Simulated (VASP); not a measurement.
A run of VASP 6.6.1 is set up as follows.

File INCAR:

```
PREC = Accurate ; ENCUT = 600
EDIFF = 1E-6 ; ISMEAR = 0
SIGMA = 0.05 ; LREAL = F
LASPH = T ; NELM = 120
ALGO = Normal ; ISIF = 2
LWAVE = F ; LCHARG = F
GGA = PS ; NBANDS = 16
GGA_COMPAT = F
```

Contents of KPOINTS:

```
Automatic mesh
0
Gamma
  6 6 4
```

Contents of POSCAR:

```
MgSe
1.0
    4.1652712019      0.0000000000      0.0000000000
   -2.0826356009      3.6072306745      0.0000000000
    0.0000000000      0.0000000000      6.9626673410
Mg Se
2 2
Direct
    0.6666666667      0.3333333333      0.4386385054
    0.3333333333      0.6666666667      0.9386385054
    0.6666666667      0.3333333333      0.8773908112
    0.3333333333      0.6666666667      0.3773908112
```

Potentials or basis: VASP PAW PBE potentials, release 64 (Mg, Se).

The run is started by

```bash
$ cat potpaw_PBE.64/Mg/POTCAR potpaw_PBE.64/Se/POTCAR > POTCAR
$ mpirun -np 1 vasp_std > vasp.out
```

Estimate the band gap on the k mesh.

2.15 eV.

Estimate the largest force.

0.749 eV/Å.

Predict the pressure.

2.7 GPa.

Forces in eV/Å, atoms in the order of the input:
```
Mg   0.000  0.000  0.749
Mg   0.000  0.000  0.749
Se   0.000  0.000 -0.749
Se   0.000  0.000 -0.749
```

Caveat: the stress differs along the axes, from -4 to 6 GPa; the PAW data sets were made with another functional, which shifts forces and pressure a little.

The PBEsol single point behind this (4 atoms in its input) needed 21 s of wall time on one MPI rank of Intel Xeon 6975P-C (Granite Rapids). The host was shared with other jobs.
